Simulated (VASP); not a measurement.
A run of VASP 6.6.1 is set up as follows.

Contents of INCAR:

```
PREC = Accurate
ENCUT = 400
EDIFF = 1E-6
ISMEAR = 0
SIGMA = 0.02
LREAL = False
LASPH = True
NELM = 120
ALGO = Normal
ISIF = 2
LWAVE = False
LCHARG = True
LDIPOL = True
IDIPOL = 3
DIPOL = 0.5 0.5 0.500
GGA = PE
LELF = True
LVHAR = True
LVACPOTAV = True
NBANDS = 16
GGA_COMPAT = False
NELMDL = -8
```

KPOINTS

```
regular mesh
0
Gamma
  9 9 1
```

POSCAR

```
GaAs
1.0
    3.9220000000      0.0000000000      0.0000000000
   -1.9610000000      3.3965516336      0.0000000000
    0.0000000000      0.0000000000     28.0000000000
Ga As
1 1
Direct
    0.3333333333      0.6666666667      0.5076607143
    0.6666666667      0.3333333333      0.4923392857
```

Potentials or basis: VASP PAW PBE potentials, release 64 (Ga_d, As).

Launch:

```bash
$ cat potpaw_PBE.64/Ga_d/POTCAR potpaw_PBE.64/As/POTCAR > POTCAR
$ mpirun -np 1 vasp_std > vasp.out
```

Q: Estimate the largest force.

A: 0.482 eV/Å.

Q: Predict the band gap on the k mesh.

A: 1.42 eV (least direct gap 1.71 eV).

Forces in eV/Å, atoms in the order of the input:
```
Ga   0.000  0.000  0.482
As   0.000  0.000 -0.482
```

Cost: the PBE single point behind this (2 atoms in its input) needed 80 s on one MPI rank of Intel Xeon (Emerald Rapids). The host was shared with other jobs.
